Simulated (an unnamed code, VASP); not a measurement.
**One calculation of Al2Ru, two programs**

INCAR

```
SYSTEM = Al2Ru
PREC = Accurate
ENCUT = 520
EDIFF = 1E-7
ISMEAR = 0
SIGMA = 0.1
LREAL = .False.
LASPH = .True.
NELM = 80
ALGO = Fast
ISIF = 2
LWAVE = .False.
LCHARG = .False.
GGA = PS
NBANDS = 29
```

The input KPOINTS:

```
Automatic mesh
0
Gamma
  12 12 4
  0 0 0
```

The input POSCAR:

```
Al2Ru
1.0
    3.1213577630      0.0000000000      0.0000000000
    0.0000000000      3.1213577630      0.0000000000
    0.0000000000      0.0000000000      8.4231041537
Al Ru
4 2
Direct
    0.5000000000      0.5000000000      0.1590760825
    0.0000000000      0.0000000000      0.3409239175
    0.0000000000      0.0000000000      0.6590760825
    0.5000000000      0.5000000000      0.8409239175
    0.0000000000      0.0000000000      0.0000000000
    0.5000000000      0.5000000000      0.5000000000
```

Input for the unnamed code:

```yaml
crystal:
  lattice:
    - [3.121357763, 0.0, 0.0]
    - [0.0, 3.121357763, 0.0]
    - [0.0, 0.0, 8.4231041537]
  atoms:
    - { symbol: Al, position: [0.5, 0.5, 0.1590760825] }
    - { symbol: Al, position: [0.0, 0.0, 0.3409239175] }
    - { symbol: Al, position: [0.0, 0.0, 0.6590760825] }
    - { symbol: Al, position: [0.5, 0.5, 0.8409239175] }
    - { symbol: Ru, position: [0.0, 0.0, 0.0] }
    - { symbol: Ru, position: [0.5, 0.5, 0.5] }
basis:
  ecutwfc: 420
kpoints:
  mp_grid: { grid: [12, 12, 4] }
hamiltonian:
  xc: pbesol
scf:
  occupations: { method: gaussian, width: 0.1 }
output:
  forces: true
  stress: true
  eigenvalues: true
```

Alike in both runs: task single point; functional PBEsol; k mesh 12 × 12 × 4; occupations gaussian, width 0.1 eV; no spin polarisation.

|  | VASP | unnamed code |
| --- | --- | --- |
| version | VASP 6.6.1 | unnamed code |
| potentials or method | VASP PAW PBE potentials, release 64 (Al, Ru_pv) | scalar-relativistic, plane waves, PAW |
| plane-wave cutoff (eV) | 520 | 420 |
| valence electrons in the cell | 40 | 44 |

```csv
,VASP,unnamed code,unnamed code less VASP
gap on the k mesh at the Fermi level (eV),none,none,-
pressure (GPa),0.1,0.0,-0.06
```

VASP's potentials were made for PBE, not for PBEsol. A gap of «none» marks a metal or a gap that the smearing closes. VASP's potentials hold 40 valence electrons a cell and the unnamed code's 44, so a difference there can come from the potentials and not from the codes.

Time and hardware:

- unnamed code: 11 s of wall time on 1 thread of an Intel Xeon Platinum 8259CL (Skylake/Cascade Lake), started by `dft run input.yaml --threads 1 --pin off --max-ram 2560MiB --backend cpu --events-out ev --progress --plain --runs-dir out`.

Each time is that of a single run on a shared host, so it is rough. A time includes anything else that the run computed. The unnamed code was a development build. These times show the scale of the cost.
